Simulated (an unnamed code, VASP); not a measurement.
## Two plane-wave programs on Rh

```
CELL_PARAMETERS angstrom
2.76451 0.00000 0.00000
-1.38226 2.39414 0.00000
0.00000 0.00000 4.09495
ATOMIC_POSITIONS crystal
Rh 0.66667 0.33333 0.75000
Rh 0.33333 0.66667 0.25000
```

Alike in both runs: task single point; functional PBEsol; k mesh 30 × 30 × 16; occupations gaussian, width 0.15 eV; no spin polarisation.

|  | VASP | unnamed code |
| --- | --- | --- |
| version | VASP 6.6.1 | unnamed code |
| potentials or method | VASP PAW PBE potentials, release 64 (Rh_pv) | scalar-relativistic, plane waves, PAW |
| plane-wave cutoff (eV) | 520 | 420 |
| valence electrons in the cell | 30 | 34 |

```csv
,VASP,unnamed code,unnamed code less VASP
gap on the k mesh at the Fermi level (eV),none,none,-
pressure (GPa),2.8,2.9,+0.07
"traceless stress, the component that is largest in VASP (GPa)",15.29,15.30,+0.008
```

VASP's potentials were made for PBE, not for PBEsol. A gap of «none» marks a metal or a gap that the smearing closes. The functional is the same, so the differences come from potentials, cutoffs and numerics. VASP's potentials hold 30 valence electrons a cell and the unnamed code's 34, so a difference there can come from the potentials and not from the codes.

Cost of the runs:

- unnamed code: 5.6 s of wall time on 1 thread of an AMD EPYC 9R45 (Zen 5), started by `dft run input.yaml --threads 1 --pin off --max-ram 2560MiB --backend cpu --events-out ev --progress --plain --runs-dir out`.

Each time is that of a single run on a host shared with other jobs, which can slow it. A run may also have computed things that aren't shown. The unnamed code was a development build.
